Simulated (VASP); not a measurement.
Crystal: As.

```
As
1.0
     1.81275   -5.46309    0.00000
     1.81275    5.46309    0.00000
     0.00000    0.00000    4.44000
As
4
Cartesian
  1.8128 1.2019 2.4864
  1.8128 -4.2612 4.1736
  1.8128 -1.2019 1.9536
  1.8128 4.2612 0.2664
```

Base run:

| Item | Value |
| --- | --- |
| Program | VASP 6.6.1 |
| Functional | LDA |
| Potentials or basis | VASP PAW LDA potentials, release 64 (As_d) |
| Cutoff | 510 eV |
| k mesh | 8 × 8 × 6 |
| Occupations | fermi-dirac, width 0.05 eV |
| Spin | no spin polarisation |

Its results: pressure -0.2 GPa; largest force 0.141 eV/Å.

Task: The run is repeated on the same cell with these changes: functional from LDA to PBE; potentials or basis from VASP PAW LDA potentials, release 64 (As_d) to VASP PAW PBE potentials, release 64 (As_d). What comes out?

Result: Pressure 4.7 GPa; largest force 0.269 eV/Å.

Caveats: the cell stands under pressure (at least some runs).

Wall time of the runs with 4 atoms in the input: PBE single point, 1.9 min; LDA single point, 6.1 min. They ran on one MPI rank of Intel Xeon 6975P-C (Granite Rapids). The times give a sense of scale, and aren't a controlled comparison. The hosts were shared with other jobs, which can slow a run.
